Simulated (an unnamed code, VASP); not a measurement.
**CoO: VASP beside the unnamed code**

Contents of INCAR:

```
SYSTEM = CoO
PREC = Accurate
ENCUT = 700
EDIFF = 1E-6
ISMEAR = 0
SIGMA = 0.02
LREAL = .False.
LASPH = .True.
NELM = 200
ALGO = Normal
ISIF = 2
LWAVE = .False.
LCHARG = .False.
ISPIN = 2
MAGMOM = 3 0
LORBIT = 11
LMAXMIX = 4
LDAU = .True.
LDAUTYPE = 2
LDAUL = 2 -1
LDAUU = 3.32 0
LDAUJ = 0 0
LDAUPRINT = 1
GGA = PE
NBANDS = 22
GGA_COMPAT = .False.
```

The input KPOINTS:

```
Automatic mesh
0
Gamma
  14 14 14
  0 0 0
```

Contents of POSCAR:

```
CoO
1.0
    0.0000000000      2.3941207752      2.3941207752
    2.3941207752      0.0000000000      2.3941207752
    2.3941207752      2.3941207752      0.0000000000
Co O
1 1
Direct
    0.0000000000      0.0000000000      0.0000000000
    0.2500000000      0.2500000000      0.2500000000
```

Input for the unnamed code:

```yaml
crystal:
  lattice:
    - [0.0, 2.3941207752, 2.3941207752]
    - [2.3941207752, 0.0, 2.3941207752]
    - [2.3941207752, 2.3941207752, 0.0]
  atoms:
    - { symbol: Co, position: [0.0, 0.0, 0.0], spin: 3.0 }
    - { symbol: O, position: [0.25, 0.25, 0.25] }
basis:
  ecutwfc: 420
kpoints:
  mp_grid: { grid: [14, 14, 14] }
hamiltonian:
  xc: pbe
  hubbard: { sites: [{ species: Co, l: d, u_eff: 3.32 }] }
scf:
  occupations: { method: gaussian, width: 0.02 }
output:
  forces: true
  stress: true
  eigenvalues: true
  populations: true
  write_density: true
  write_potential: true
  elf: true
  volumetric_format: npy
magnetization:
  spin_polarized: true
```

Alike in both runs: task single point; functional PBE; k mesh 14 × 14 × 14; occupations gaussian, width 0.02 eV; collinear spin; Hubbard terms Co d U = 3.32 eV.

|  | VASP | unnamed code |
| --- | --- | --- |
| version | VASP 6.6.1 | unnamed code |
| potentials or method | VASP PAW PBE potentials, release 64 (Co_sv, O) | scalar-relativistic, plane waves, PAW |
| plane-wave cutoff (eV) | 700 | 420 |
| valence electrons in the cell | 23 | 23 |

The unnamed code gave:

- gap on the k mesh at the Fermi level (eV): 0.47
- least direct gap on the mesh (eV): 0.47
- pressure (GPa): -10.1
- net moment per atom (μB): 1.50
- size of the moment on the site where the two differ most (μB): 2.53

Which values does VASP return?

gap on the k mesh at the Fermi level (eV): 0.46; least direct gap on the mesh (eV): 0.46; pressure (GPa): -11.3; net moment per atom (μB): 1.50; size of the moment on the site where the two differ most (μB): 2.64.

Site moments also hang on the region over which each program counts them. The programs project onto different local orbitals, so the same U acts differently, and such runs can settle in different states.

Run times:

|  | VASP | unnamed code |
| --- | --- | --- |
| wall time | not given | 58 s |
| run on | 1 core | 1 thread |
| processor | Intel Xeon Platinum 8259CL (Skylake/Cascade Lake) | Intel Xeon at 2.7 GHz |
| launch command | `mpirun -np 1 vasp_std > vasp.out` | `dft run input.yaml --threads 1 --pin off --max-ram 2560MiB --backend cpu --events-out ev --progress --plain --runs-dir out` |

Each run was timed once on a host shared with other jobs, which can slow it. A time includes anything else that the run computed. The unnamed code was a development build. These times show the scale of the cost.
